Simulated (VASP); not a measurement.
# Cr (Im-3m) in VASP: single point with PBE

Aim: the single point of Cr with PBE.

All numbers are computed with VASP 6.6.1; they aren't measurements. Logs are shortened: lines on timing, memory, paths and dates and some standing lists are left out, and cuts for length are marked.

## (1) The cell of the first run

It takes space group Im-3m (No. 229, cubic). Conventional cell: a = 2.848 Å, b = 2.848 Å, c = 2.848 Å, α = 90.00°, β = 90.00°, γ = 90.00°. Within 3.3 Å of Cr (site symmetry m-3m) lie 14 Cr at 2.47 to 2.85 Å.

## (2) Single point, PBE

INCAR reads:

```
  PREC = Accurate
  ENCUT = 700
  EDIFF = 1E-6
  ISMEAR = 0
  SIGMA = 0.1
  LREAL = False
  LASPH = True
  NELM = 120
  ALGO = Normal
  ISIF = 2
  LWAVE = False
  LCHARG = False
  GGA = PE
  NBANDS = 13
  GGA_COMPAT = False
```

KPOINTS reads:

```
Automatic mesh
0
Gamma
  20 20 20
```

POSCAR reads:

```
Cr
1.0
   -1.4238877287      1.4238877287      1.4238877287
    1.4238877287     -1.4238877287      1.4238877287
    1.4238877287      1.4238877287     -1.4238877287
Cr
1
Direct
    0.0000000000      0.0000000000      0.0000000000
```

Potentials or basis: VASP PAW PBE potentials, release 64 (Cr_sv).

Launch:

```console
cat potpaw_PBE.64/Cr_sv/POTCAR > POTCAR
mpirun -np 1 vasp_std > vasp.out
```

OUTCAR:

```text
PREC = Accurate
   ENCUT = 700
   EDIFF = 1E-6
   ISMEAR = 0
   LREAL = False
   LASPH = True
   NELM = 120
   ISIF = 2
   GGA = PE

 ion  position               nearest neighbor table
   1  0.000  0.000  0.000-

  LATTYP: Found a body centered cubic cell.
 ALAT       =     2.8477754574

  Lattice vectors:

 A1 = (  -1.4238877287,   1.4238877287,   1.4238877287)
 A2 = (   1.4238877287,  -1.4238877287,   1.4238877287)
 A3 = (   1.4238877287,   1.4238877287,  -1.4238877287)

Analysis of symmetry for initial positions (statically):
=====================================================================
 Subroutine PRICEL returns:
 Original cell was already a primitive cell.

 Routine SETGRP: Setting up the symmetry group for a
 body centered cubic supercell.

 Subroutine GETGRP returns: Found 48 space group operations
 (whereof 48 operations were pure point group operations)
 out of a pool of 48 trial point group operations.

The static configuration has the point symmetry O_h .

Analysis of symmetry for dynamics (positions and initial velocities):
=====================================================================
 Subroutine PRICEL returns:
 Original cell was already a primitive cell.

 Routine SETGRP: Setting up the symmetry group for a
 body centered cubic supercell.

 Subroutine GETGRP returns: Found 48 space group operations
 (whereof 48 operations were pure point group operations)
 out of a pool of 48 trial point group operations.

The dynamic configuration has the point symmetry O_h .

 Subroutine INISYM returns: Found 48 space group operations
 (whereof 48 operations are pure point group operations),
 and found     1 'primitive' translations

----------------------------------------------------------------------------------------

                                     Primitive cell

  volume of cell :      11.5475

  direct lattice vectors                    reciprocal lattice vectors
    -1.423887729  1.423887729  1.423887729     0.000000000  0.351151281  0.351151281
     1.423887729 -1.423887729  1.423887729     0.351151281  0.000000000  0.351151281
     1.423887729  1.423887729 -1.423887729     0.351151281  0.351151281  0.000000000

  length of vectors
     2.466245890  2.466245890  2.466245890     0.496602904  0.496602904  0.496602904

  position of ions in fractional coordinates (direct lattice)
     0.000000000  0.000000000  0.000000000

  ion indices of the primitive-cell ions
   primitive index   ion index
                 1           1

----------------------------------------------------------------------------------------

 KPOINTS: Automatic mesh

Automatic generation of k-mesh.
 Grid dimensions read from file:
 generate k-points for:   20   20   20

 Generating k-lattice:

  Cartesian coordinates                     Fractional coordinates (reciprocal lattice)
     0.000000000  0.017557564  0.017557564     0.050000000  0.000000000  0.000000000
     0.017557564  0.000000000  0.017557564     0.000000000  0.050000000  0.000000000
     0.017557564  0.017557564  0.000000000     0.000000000  0.000000000  0.050000000

  Length of vectors
     0.024830145  0.024830145  0.024830145

  Shift w.r.t. Gamma in fractional coordinates (k-lattice)
     0.000000000  0.000000000  0.000000000

 Subroutine IBZKPT returns following result:
 ===========================================

 Found    256 irreducible k-points:

 Following reciprocal coordinates:
            Coordinates               Weight
  0.000000  0.000000  0.000000      1.000000
  0.050000  0.000000  0.000000     12.000000
  0.100000  0.000000  0.000000     12.000000
  0.150000  0.000000  0.000000     12.000000
  0.200000  0.000000  0.000000     12.000000
  0.250000  0.000000  0.000000     12.000000
[... 16 lines left out ...]
  0.200000  0.100000  0.000000     48.000000
  0.250000  0.100000  0.000000     48.000000
 [... further k-points ...]
   k-points           NKPTS =    256   k-points in BZ     NKDIM =    256   number of bands    NBANDS=     13
   number of dos      NEDOS =    301   number of ions     NIONS =      1
   total plane-waves  NPLWV =  13824
   dimension x,y,z NGX =    24 NGY =   24 NGZ =   24
   dimension x,y,z NGXF=    48 NGYF=   48 NGZF=   48
   ions per type =               1
   NGX,Y,Z   is equivalent  to a cutoff of  16.18, 16.18, 16.18 a.u.
   NGXF,Y,Z  is equivalent  to a cutoff of  32.36, 32.36, 32.36 a.u.
 SYSTEM =  unknown system
   PREC   = accura    normal or accurate (medium, high low for compatibility)
   ISTART =      0    job   : 0-new  1-cont  2-samecut
   ICHARG =      2    charge: 1-file 2-atom 10-const
   ISPIN  =      1    spin polarized calculation?
   LNONCOLLINEAR =      F non collinear calculations
   LSORBIT =      F    spin-orbit coupling
   LASPH  =      T    aspherical Exc in radial PAW
   ENCUT  =  700.0 eV  51.45 Ry    7.17 a.u.   5.32  5.32  5.32*2*pi/ulx,y,z
   NELM   =    120;   NELMIN=  2; NELMDL= -5     # of ELM steps
   EDIFF  = 0.1E-05   stopping-criterion for ELM
   LREAL  =      F    real-space projection
   EDIFFG = 0.1E-04   stopping-criterion for IOM
   NSW    =      0    number of steps for IOM
   IBRION =     -1    ionic relax: 0-MD 1-quasi-New 2-CG
   NFREE  =      0    steps in history (QN), initial steepest desc. (CG)
   ISIF   =      2    stress and relaxation
   ISYM   =      2    0-nonsym 1-usesym 2-fastsym
   POTIM  = 0.5000    time-step for ionic-motion
   TEBEG  =    0.0;   TEEND  =   0.0 temperature during run
   PSTRESS=    0.0 pullay stress
   NELECT =      14.0000    total number of electrons
   NUPDOWN=      -1.0000    fix difference up-down
   EMIN   =  10.00;   EMAX   =-10.00  energy-range for DOS
   EFERMI =   0.00;   METHOD = LEGACY
   ISMEAR =     0;   SIGMA  =   0.10  broadening in eV -4-tet -1-fermi 0-gaus
   EFERMI_NEDOS =   21; number of points for ismear=-14 and -15
   IALGO  =     38    algorithm
   IMIX   =      4    mixing-type and parameters
     AMIX     =   0.40;   BMIX     =  1.00
     AMIX_MAG =   1.60;   BMIX_MAG =  1.00
  volume/ion in A,a.u.               =      11.55        77.93
  Fermi-wavevector in a.u.,A,eV,Ry     =   1.745642  3.298784 41.460555  3.047265
  Thomas-Fermi vector in A             =   2.817289
   LORBIT       =      0    0 simple, 1 ext, 2 COOP (PROOUT), +10 PAW based schemes
   GGA     = PE    functional components
   LHFCALC =     F    Hartree Fock is set to
   AEXX    =    0.0000 exact exchange contribution
   IVDW    =     0    specifies the selected vdW correction
   LEPSILON=     F    determine dielectric tensor
   LRPA    =     F    only Hartree local field effects (RPA)
 non-spin polarized calculation
 Gauss-broadening in eV      SIGMA  =   0.10
  energy-cutoff  :      700.00
  volume of cell :       11.55
 maximum number of plane-waves:       498
 NGX is ok and might be reduce to    24
   NGX = 11   NGY = 11   NGZ = 11

 number of electron      13.9999995 magnetization

 Free energy of the ion-electron system (eV)
  ---------------------------------------------------
  ext. energy  EPLUGINS =         0.00000000
  ---------------------------------------------------
  free energy    TOTEN  =        -9.61288269 eV

  energy without entropy =       -9.60938856  energy(sigma->0) =       -9.61113563

 E-fermi :  14.0229     XC(G=0): -13.7382

 val. band max:       14.0157049713   @ k =   0.1000   0.0500   0.0500
 cond. band min:      14.0387403859   @ k =  -0.1500   0.2000   0.1000
 fundamental gap:      0.0230354146
 Fermi energy:        14.0229363646

 k-point     1 :       0.0000    0.0000    0.0000
  band No.  band energies     occupation
      1     -57.9226      2.00000
      2     -28.6782      2.00000
      3     -28.6782      2.00000
      4     -28.6782      2.00000
      5       6.1005      2.00000
      6      13.0946      2.00000
      7      13.0946      2.00000
      8      13.0946      2.00000
      9      15.1610      0.00000
     10      15.1610      0.00000
     11      36.3712      0.00000
     12      36.3712      0.00000
     13      36.3712      0.00000

 k-point     2 :       0.0500    0.0000    0.0000
  band No.  band energies     occupation
      1     -57.9176      2.00000
      2     -28.7020      2.00000
      3     -28.6856      2.00000
      4     -28.6785      2.00000
      5       6.2100      2.00000
      6      13.0515      2.00000
      7      13.0878      2.00000
      8      13.1694      2.00000
      9      15.1118      0.00000
     10      15.1639      0.00000
     11      36.0783      0.00000
     12      36.3339      0.00000
     13      36.4381      0.00000

 k-point     3 :       0.1000    0.0000    0.0000
  band No.  band energies     occupation
      1     -57.9030      2.00000
      2     -28.7701      2.00000
      3     -28.7067      2.00000
      4     -28.6790      2.00000
      5       6.5318      2.00000
      6      12.9281      2.00000
      7      13.0574      2.00000
      8      13.3902      2.00000
      9      14.9903      0.00000
     10      15.1739      0.00000
     11      35.2662      0.00000
     12      36.1534      0.00000
     13      36.6258      0.00000

 k-point     4 :       0.1500    0.0000    0.0000
  band No.  band energies     occupation
      1     -57.8802      2.00000
      2     -28.8752      2.00000
      3     -28.7393      2.00000
      4     -28.6797      2.00000
      5       7.0422      2.00000
      6      12.7410      2.00000
      7      12.9811      2.00000
      8      13.7449      1.99992
      9      14.8645      0.00000
     10      15.1937      0.00000
     11      34.0424      0.00000
     12      35.6920      0.00000
     13      36.8980      0.00000

 k-point     5 :       0.2000    0.0000    0.0000
  band No.  band energies     occupation
      1     -57.8513      2.00000
      2     -29.0063      2.00000
      3     -28.7802      2.00000
      4     -28.6806      2.00000
      5       7.6939      2.00000
      6      12.5128      2.00000
      7      12.8597      2.00000
      8      14.2125      0.00734
      9      14.8035      0.00000
     10      15.2262      0.00000
     11      32.4994      0.00000
     12      34.9286      0.00000
     13      37.2075      0.00000
[... 257 lines left out ...]
 k-point    22 :       0.1500    0.1000    0.0000
  band No.  band energies     occupation
      1     -57.8398      2.00000
      2     -29.0496      2.00000
      3     -28.7782      2.00000
      4     -28.7078      2.00000
      5       7.9736      2.00000
      6      12.5125      2.00000
      7      12.6418      2.00000
      8      14.5025      0.00000
      9      14.6809      0.00000
     10      15.3279      0.00000
     11      32.4542      0.00000
     12      33.8793      0.00000
     13      37.5698      0.00000

 k-point    23 :       0.2000    0.1000    0.0000
  band No.  band energies     occupation
      1     -57.8092      2.00000
      2     -29.1765      2.00000
      3     -28.8280      2.00000
      4     -28.7112      2.00000
      5       8.6710      2.00000
      6      12.2699      2.00000
      7      12.5217      2.00000
      8      14.6893      0.00000
      9      15.0861      0.00000
     10      15.4097      0.00000
     11      30.8216      0.00000
     12      32.9652      0.00000
     13      37.5018      0.00000

 k-point    24 :       0.2500    0.1000    0.0000
  band No.  band energies     occupation
      1     -57.7785      2.00000
      2     -29.3010      2.00000
      3     -28.8797      2.00000
      4     -28.7136      2.00000
      5       9.2914      2.00000
      6      12.0391      2.00000
      7      12.5496      2.00000
      8      14.7824      0.00000
      9      15.4410      0.00000
     10      15.7725      0.00000
     11      29.0133      0.00000
     12      32.1441      0.00000
     13      36.5196      0.00000

 [... further k-points ...]

------------------------ aborting loop because EDIFF is reached ----------------------------------------

  FORCE on cell =-STRESS in cart. coord.  units (eV):
  Direction    XX          YY          ZZ          XY          YZ          ZX
  --------------------------------------------------------------------------------------
  -------------------------------------------------------------------------------------
  Total       -0.0827562     -0.0827562     -0.0827562      0.0000000     -0.0000000      0.0000000
  in kB      -11.4821664    -11.4821664    -11.4821664      0.0000000     -0.0000000      0.0000000
  external PRESSURE =     -11.4821664 kB  Pullay stress =       0.0000000 kB

 VOLUME and BASIS-vectors are now :
 -----------------------------------------------------------------------------
  energy-cutoff  :      700.00
  volume of cell :       11.55
      direct lattice vectors                 reciprocal lattice vectors
    -1.423887729  1.423887729  1.423887729     0.000000000  0.351151281  0.351151281
     1.423887729 -1.423887729  1.423887729     0.351151281  0.000000000  0.351151281
     1.423887729  1.423887729 -1.423887729     0.351151281  0.351151281  0.000000000

 POSITION                                       TOTAL-FORCE (eV/Angst)
 -----------------------------------------------------------------------------------
      0.00000      0.00000      0.00000         0.000000     -0.000000     -0.000000
 -----------------------------------------------------------------------------------
    total drift:                                0.000000      0.000000      0.000000

  FREE ENERGIE OF THE ION-ELECTRON SYSTEM (eV)
  ---------------------------------------------------
  free  energy   TOTEN  =        -9.6128826892 eV

  energy  without entropy=       -9.6093885643  energy(sigma->0) =       -9.61113563
```

Run time: 34 s. Hardware: 1 thread of Intel Xeon Platinum 8259CL at 2.50GHz (Skylake/Cascade Lake), shared host; peak memory 0.18 GiB.

Results:

- Free energy: -9.6129 eV
- Pressure: -1.1 GPa
- Band gap on the k mesh: zero (bands 7 and 8 overlap by 3.37 eV)

Caveat: the run has no spin polarisation. Spin polarisation is off, so any magnetic state and its effect on volume and gap are missing.

The gap in the log of VASP goes by the Fermi energy; the results here count the filled bands.